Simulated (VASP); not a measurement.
In3Se:

```
CELL_PARAMETERS angstrom
4.54783 0.00000 0.00000
-2.27391 3.93853 0.00000
0.00000 0.00000 8.24003
ATOMIC_POSITIONS crystal
In 0.00000 0.00000 0.30538
In 0.00000 0.00000 0.69462
In 0.66667 0.33333 0.50000
Se 0.00000 0.00000 0.00000
```

The cell was generated, and may not be a known phase.

| Quantity | Value |
| --- | --- |
| Program | VASP 6.6.1 |
| Task | relaxation of cell and atoms |
| Functional | PBE |
| Potentials or basis | VASP PAW PBE potentials, release 64 (In_d, Se) |
| Cutoff | 600 eV |
| k mesh | 12 × 12 × 6 |
| Occupations | gaussian, width 0.1 eV |
| Spin | no spin polarisation |

At the start: pressure 0.8 GPa; volume 36.90 Å³/atom.

Task: How do energy, volume and symmetry change on relaxing?

Result: Over 32 steps the energy falls by 14.7 meV/atom and the volume is 35.15 Å³/atom (-4.7 %); space group P-6m2 (No. 187, to 0.1 Å) before and after.

The path:
```csv
step,energy change (eV),largest force (eV/Å),pressure (GPa),volume (Å³)
1,0.0000,0.0711,0.76,147.59
2,-0.0134,0.3692,-0.30,151.33
3,-0.0153,0.2984,-0.04,150.32
4,-0.0223,0.2098,-0.11,150.84
5,-0.0292,0.0415,-0.19,151.87
6,-0.0295,0.0044,-0.20,152.16
7,-0.0331,0.0156,-0.19,150.91
8,-0.0382,0.0792,-0.15,148.09
9,-0.0424,0.2278,0.07,142.41
10,-0.0440,0.2032,0.13,141.77
11,-0.0475,0.1264,0.34,139.83
12,-0.0440,0.0944,0.91,135.98
13,-0.0485,0.0733,0.49,138.76
14,-0.0516,0.0555,0.40,138.61
15,-0.0564,0.0299,0.34,138.10
16,-0.0565,0.0476,0.31,138.02
17,-0.0578,0.0223,0.14,138.94
18,-0.0574,0.0772,-0.05,139.71
19,-0.0578,0.0406,0.01,139.21
20,-0.0578,0.0325,0.05,139.12
21,-0.0581,0.0262,0.05,139.41
22,-0.0586,0.0040,-0.02,140.27
23,-0.0586,0.0026,-0.02,140.49
24,-0.0586,0.0143,-0.05,140.91
25,-0.0586,0.0057,-0.02,140.66
26,-0.0586,0.0090,-0.02,140.71
27,-0.0586,0.0121,-0.03,140.81
28,-0.0586,0.0083,-0.03,140.76
29,-0.0587,0.0229,0.01,140.65
30,-0.0587,0.0220,0.01,140.67
31,-0.0587,0.0171,0.02,140.66
32,-0.0587,0.0079,0.03,140.61
```

Final structure:
```xyz
4
Lattice="4.2636 0.0000 0.0000 -2.1318 3.6924 0.0000 0.0000 0.0000 8.9316" Properties=species:S:1:pos:R:3 pbc="T T T"
In    0.0000    0.0000    2.5240
In    0.0000    0.0000    6.4076
In    2.1318    1.2308    4.4658
Se    0.0000    0.0000    0.0000
```

Cost: the PBE cell relaxation behind this (4 atoms in its input) took 40 min of wall time on one MPI rank of Intel Xeon 6975P-C (Granite Rapids). The command was `mpirun -np 1 vasp_std > vasp.out`. The host was shared with other jobs.
